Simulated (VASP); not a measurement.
# Co (P6/mmm) in VASP: further runs, part 2 of 2

VASP 6.6.1. The steps go on from the part before.

**4. Single point, BLYP, collinear spin, ferromagnetic start**

This run uses another cell than the first one, of 11.56 Å³/atom.

The input, INCAR:

```
PREC = Accurate
ENCUT = 520
EDIFF = 1E-6
ISMEAR = -1
SIGMA = 0.05
LREAL = False
LASPH = True
NELM = 150
ALGO = Normal
ISIF = 2
LWAVE = False
LCHARG = True
ISPIN = 2
MAGMOM = 1.7 1.7 1.7
LORBIT = 11
LMAXMIX = 4
GGA = B5
ALDAX = 1.0
AGGAX = 1.0
AGGAC = 1.0
ALDAC = 0.0
LELF = True
LVHAR = True
NBANDS = 24
```

The input, KPOINTS:

```
Automatic mesh
0
Gamma
  9 9 13
```

The input, POSCAR:

```
Co
1.0
    4.0187284888      0.0000000000      0.0000000000
   -2.0093642444      3.4803209622      0.0000000000
    0.0000000000      0.0000000000      2.4797070148
Co
3
Direct
    0.0000000000      0.0000000000      0.0000000000
    0.3333333333      0.6666666667      0.5000000000
    0.6666666667      0.3333333333      0.5000000000
```

Started as:

```bash
$ cat potpaw_PBE.64/Co/POTCAR > POTCAR
$ mpirun -np 1 vasp_std > vasp.out
```

Run time: 74 s. Hardware: 1 thread of Intel Xeon 6975P-C (Granite Rapids), shared host; peak memory 0.22 GiB.

Results (log left out):

```yaml
Free_energy: -18.0038 eV
Pressure: -0.2 GPa
Band_gap_on_the_k_mesh: zero (filled and empty bands overlap)
Net_moment: 4.97 μB per cell
Site_moments: Co +1.64, +1.70 (each value once) μB
Valence_electrons_inside_the_program's_atomic_spheres: Co 8.15, 8.24 (each value once)
```

Stress tensor (GPa, compression positive):
```
-0.25  0.00  0.00
 0.00 -0.25  0.00
 0.00  0.00 -0.16
```

Levels at points of the mesh, in eV from the Fermi level:
Spin up:
```
           k point  band 13  band 14  band 15  band 16  band 17  band 18  band 19  band 20
(0.00, 0.00, 0.00)    -1.87    -1.87    -0.79    -0.79     6.25     6.25     6.27     6.27
```
Spin down:
```
           k point  band 8  band 9  band 10  band 11  band 12  band 13  band 14  band 15
(0.00, 0.00, 0.00)   -1.18   -0.66    -0.66    -0.13    -0.13    -0.11    -0.11     1.20
```

Caveat: the PAW data sets were made with another functional, which shifts forces and pressure a little.

**5. Single point, BLYP, collinear spin, ferromagnetic start (10.17 Å³/atom)**

This run uses another cell than the first one, of 10.17 Å³/atom.

The input, INCAR:

```
SYSTEM = Co
PREC = Accurate
ENCUT = 520
EDIFF = 1E-6
ISMEAR = -1
SIGMA = 0.05
LREAL = .False.
LASPH = .True.
NELM = 150
ALGO = Normal
ISIF = 2
LWAVE = .False.
LCHARG = .False.
ISPIN = 2
MAGMOM = 1.693 1.739 1.739
LORBIT = 11
LMAXMIX = 4
GGA = B5
ALDAX = 1.0
AGGAX = 1.0
AGGAC = 1.0
ALDAC = 0.0
NBANDS = 24
```

The input, KPOINTS:

```
Automatic mesh
0
Gamma
  12 12 17
  0 0 0
```

The input, POSCAR:

```
Co
1.0
    3.8510830963      0.0000000000      0.0000000000
   -1.9255415482      3.3351357934      0.0000000000
    0.0000000000      0.0000000000      2.3762634861
Co
3
Direct
    0.0000000000      0.0000000000      0.0000000000
    0.3333333333      0.6666666667      0.5000000000
    0.6666666667      0.3333333333      0.5000000000
```

Started as:

```bash
$ cat potpaw_PBE.64/Co/POTCAR > POTCAR
$ mpirun -np 1 vasp_std > vasp.out
```

Wall time 2.4 min (1 thread of Intel Xeon 6975P-C (Granite Rapids), shared host); peak memory 0.28 GiB.

Results (log left out):

| Item | Value |
| --- | --- |
| Free energy | -17.6486 eV |
| Pressure | 30.6 GPa |
| Net moment | 4.69 μB per cell |
| Site moments | Co +1.52, +1.59 (each value once) μB |
| Valence electrons inside the program's atomic spheres | Co 8.39, 8.48 (each value once) |

Stress tensor (GPa, compression positive):
```
31.24  0.00  0.00
 0.00 31.24  0.00
 0.00  0.00 29.33
```

Levels at points of the mesh, in eV from the Fermi level:
Spin up:
```
           k point  band 13  band 14  band 15  band 16  band 17  band 18  band 19  band 20
(0.00, 0.00, 0.00)    -1.91    -1.91    -0.57    -0.57     7.02     7.02     7.04     7.04
(0.50, 0.00, 0.00)    -1.01    -0.96    -0.85    -0.56    -0.41     0.42     7.52    16.87
```
Spin down:
```csv
k point,band 7,band 8,band 9,band 10,band 11,band 12,band 13,band 14,band 15,band 16
"(0.00, 0.00, 0.00)",-2.18,-1.49,-0.90,-0.90,-0.27,-0.27,-0.25,-0.25,1.34,1.34
"(0.50, 0.00, 0.00)",-1.73,-1.51,-1.01,-0.14,-0.13,0.45,0.56,0.90,0.91,0.96
```

Caveat: the cell stands under pressure; the PAW data sets were made with another functional, which shifts forces and pressure a little.

**6. Single point, BLYP, collinear spin, ferromagnetic start (10.64 Å³/atom)**

This run uses another cell than the first one, of 10.64 Å³/atom.

The input, INCAR:

```
SYSTEM = Co
AGGAC    = 1.0          
AGGAX    = 1.0          
ALDAC    = 0.0          
ALDAX    = 1.0          
ALGO     = Normal         ! electronic algorithm
EDIFF    = 1E-6           ! SCF threshold, eV
ENCUT    = 520            ! plane-wave cutoff, eV
GGA      = B5             ! functional
ISIF     = 2              ! what is computed and relaxed
ISMEAR   = -1             ! smearing method
ISPIN    = 2              ! spin polarisation
LASPH    = .True.         ! aspherical terms in the spheres
LCHARG   = .False.        ! write CHGCAR
LMAXMIX  = 4              ! l up to which the mixer works
LORBIT   = 11             ! projections on sites
LREAL    = .False.        ! projectors in reciprocal space
LWAVE    = .False.        ! write WAVECAR
MAGMOM   = 1.693 1.739 1.739 ! initial moments
NBANDS   = 24             ! bands
NELM     = 150            ! most SCF steps
PREC     = Accurate       ! precision mode
SIGMA    = 0.05           ! smearing width, eV
```

The input, KPOINTS:

```
k-points
0
Gamma
  12 12 17
  0 0 0
```

The input, POSCAR:

```
Co
1.0
    3.9085704238      0.0000000000      0.0000000000
   -1.9542852119      3.3849212795      0.0000000000
    0.0000000000      0.0000000000      2.4117353349
Co
3
Direct
    0.0000000000      0.0000000000      0.0000000000
    0.3333333333      0.6666666667      0.5000000000
    0.6666666667      0.3333333333      0.5000000000
```

Potentials or basis: VASP PAW PBE potentials, release 64 (Co).

Started as:

```bash
$ cat potpaw_PBE.64/Co/POTCAR > POTCAR
$ mpirun -np 1 vasp_std > vasp.out
```

OUTCAR:

```text
SYSTEM = Co
   EDIFF = 1E-6
   ENCUT = 520
   GGA = B5
   ISIF = 2
   ISMEAR = -1
   ISPIN = 2
   LASPH = .True.
   LORBIT = 11
   LREAL = .False.
   NELM = 150
   PREC = Accurate

 ion  position               nearest neighbor table
   1  0.000  0.000  0.000-   2 2.56   3 2.56   2 2.56   3 2.56   3 2.56   3 2.56   2 2.56   2 2.56
                             3 2.56   3 2.56   2 2.56   2 2.56
   2  0.333  0.667  0.500-   3 2.26   3 2.26   3 2.26   1 2.56   1 2.56   1 2.56   1 2.56   1 2.56
                             1 2.56
   3  0.667  0.333  0.500-   2 2.26   2 2.26   2 2.26   1 2.56   1 2.56   1 2.56   1 2.56   1 2.56
                             1 2.56

  LATTYP: Found a hexagonal cell.
 ALAT       =     3.9085704238
 C/A-ratio  =     0.6170377078

  Lattice vectors:

 A1 = (   3.9085704238,   0.0000000000,   0.0000000000)
 A2 = (  -1.9542852119,   3.3849212795,   0.0000000000)
 A3 = (   0.0000000000,   0.0000000000,   2.4117353349)

Analysis of symmetry for initial positions (statically):
=====================================================================
 Subroutine PRICEL returns:
 Original cell was already a primitive cell.

[... 1491 lines left out ...]
     23      28.9848      0.00000
     24      31.5970      0.00000

 [... further k-points ...]
[... 5 lines left out ...]
  --------------------------------------------------------------------------------------
  -------------------------------------------------------------------------------------
  Total        3.6229337      3.6229337      3.4703864      0.0000000     -0.0000000      0.0000000
  in kB      181.9176369    181.9176369    174.2578119      0.0000000     -0.0000000      0.0000000
  external PRESSURE =     179.3643619 kB  Pullay stress =       0.0000000 kB

 VOLUME and BASIS-vectors are now :
 -----------------------------------------------------------------------------
  energy-cutoff  :      520.00
  volume of cell :       31.91
      direct lattice vectors                 reciprocal lattice vectors
     3.908570424  0.000000000  0.000000000     0.255848019  0.147713923  0.000000000
    -1.954285212  3.384921279  0.000000000     0.000000000  0.295427845  0.000000000
     0.000000000  0.000000000  2.411735335     0.000000000  0.000000000  0.414639196

 POSITION                                       TOTAL-FORCE (eV/Angst)
 -----------------------------------------------------------------------------------
      0.00000      0.00000      0.00000        -0.000000      0.000000      0.000000
     -0.00000      2.25661      1.20587        -0.000000      0.000000      0.000000
      1.95429      1.12831      1.20587         0.000000      0.000000     -0.000000
 -----------------------------------------------------------------------------------
    total drift:                               -0.000000      0.000000      0.000000

  FREE ENERGIE OF THE ION-ELECTRON SYSTEM (eV)
  ---------------------------------------------------
  free  energy   TOTEN  =       -17.8573486216 eV

  energy  without entropy=      -17.8384358671  energy(sigma->0) =      -17.84789224

 total charge

# of ion       s       p       d       tot
------------------------------------------
    1        0.474   0.501   7.322   8.298
    2        0.509   0.533   7.350   8.391
    3        0.509   0.533   7.350   8.391
--------------------------------------------------
tot          1.492   1.566  22.021  25.080

 magnetization (x)

# of ion       s       p       d       tot
------------------------------------------
    1       -0.008  -0.048   1.623   1.567
    2       -0.011  -0.042   1.680   1.627
    3       -0.011  -0.042   1.680   1.627
--------------------------------------------------
tot         -0.029  -0.131   4.982   4.821
```

OSZICAR:

```text
N       E                     dE             d eps       ncg     rms          rms(c)
DAV:   1     0.158763493859E+03    0.15876E+03   -0.11420E+04 17008   0.148E+03
DAV:   2    -0.125159145022E+02   -0.17128E+03   -0.15953E+03 16536   0.276E+02
DAV:   3    -0.202303152510E+02   -0.77144E+01   -0.74502E+01 18824   0.803E+01
DAV:   4    -0.203699942114E+02   -0.13968E+00   -0.13959E+00 23448   0.898E+00
DAV:   5    -0.203724934129E+02   -0.24992E-02   -0.24991E-02 21088   0.111E+00    0.172E+01
DAV:   6    -0.185205973612E+02    0.18519E+01   -0.15025E+01 19080   0.638E+01    0.105E+01
DAV:   7    -0.218361000658E+02   -0.33155E+01   -0.22680E+01 19640   0.848E+01    0.327E+01
DAV:   8    -0.178469614832E+02    0.39891E+01   -0.21579E+01 19832   0.451E+01    0.443E+00
DAV:   9    -0.178580653455E+02   -0.11104E-01   -0.32824E-01 18864   0.636E+00    0.257E+00
DAV:  10    -0.178581664392E+02   -0.10109E-03   -0.38458E-02 22296   0.221E+00    0.982E-01
DAV:  11    -0.178579798344E+02    0.18660E-03   -0.16157E-02 26872   0.125E+00    0.529E-01
DAV:  12    -0.178577429084E+02    0.23693E-03   -0.82699E-04 23048   0.692E-01    0.374E-01
DAV:  13    -0.178572030240E+02    0.53988E-03   -0.12469E-03 25272   0.551E-01    0.172E-01
DAV:  14    -0.178573040596E+02   -0.10104E-03   -0.48098E-04 25752   0.240E-01    0.871E-02
DAV:  15    -0.178573454278E+02   -0.41368E-04   -0.39584E-05 22568   0.130E-01    0.258E-02
DAV:  16    -0.178573492340E+02   -0.38063E-05   -0.35664E-05 22936   0.597E-02    0.107E-02
DAV:  17    -0.178573486216E+02    0.61246E-06   -0.15906E-06 12728   0.130E-02
   1 F= -.17857349E+02 E0= -.17847892E+02  d E =-.189128E-01  mag=     4.7976
```

Wall time 2.6 min (1 thread of Intel Xeon 6975P-C (Granite Rapids), shared host); peak memory 0.29 GiB.

What came out:

* Free energy: -17.8573 eV
* Pressure: 17.9 GPa
* Net moment: 4.80 μB per cell
* Site moments: Co +1.57, +1.63 (each value once) μB
* Valence electrons inside the program's atomic spheres: Co 8.30, 8.39 (each value once)

Levels at points of the mesh, in eV from the Fermi level:
Spin up:
```csv
k point,band 12,band 13,band 14,band 15,band 16,band 17,band 18,band 19,band 20,band 21
"(0.00, 0.00, 0.00)",-2.11,-1.89,-1.89,-0.65,-0.65,6.73,6.73,6.76,6.76,9.30
"(0.50, 0.00, 0.00)",-1.09,-1.06,-1.01,-0.91,-0.62,-0.50,0.43,7.09,16.41,16.47
```
Spin down:
```tsv
k point	band 7	band 8	band 9	band 10	band 11	band 12	band 13	band 14	band 15	band 16
(0.00, 0.00, 0.00)	-2.04	-1.37	-0.81	-0.81	-0.21	-0.21	-0.19	-0.19	1.29	1.29
(0.50, 0.00, 0.00)	-1.59	-1.38	-0.91	-0.09	-0.09	0.45	0.55	0.88	0.89	0.94
```

Caveat: the cell stands under pressure; the PAW data sets were made with another functional, which shifts forces and pressure a little.

**7. Overview**

```csv
cell,k mesh,gap on the mesh (eV),pressure (GPa),moment (μB)
"a = 3.964, b = 3.964, c = 2.446 Å, angles 90.0, 90.0, 120.0°, 3 atoms",12 × 12 × 17,none,7.8,4.88
"a = 4.019, b = 4.019, c = 2.480 Å, angles 90.0, 90.0, 120.0°, 3 atoms",12 × 12 × 17,none,-0.2,4.95
"a = 4.019, b = 4.019, c = 2.480 Å, angles 90.0, 90.0, 120.0°, 3 atoms",9 × 9 × 13,none,-0.2,4.97
"a = 3.851, b = 3.851, c = 2.376 Å, angles 90.0, 90.0, 120.0°, 3 atoms",12 × 12 × 17,none,30.6,4.69
"a = 3.909, b = 3.909, c = 2.412 Å, angles 90.0, 90.0, 120.0°, 3 atoms",12 × 12 × 17,none,17.9,4.80
```

Alike in all rows: task single point; level BLYP; potentials or basis VASP PAW PBE potentials, release 64 (Co); spin collinear, ferromagnetic start; cutoff (eV) 520; smearing fermi-dirac 0.05 eV.

Caveats: the PAW data sets were made with another functional, which shifts forces and pressure a little; the cell stands under pressure (at least some runs).

Absolute energies hang on the potentials; compare differences alone.
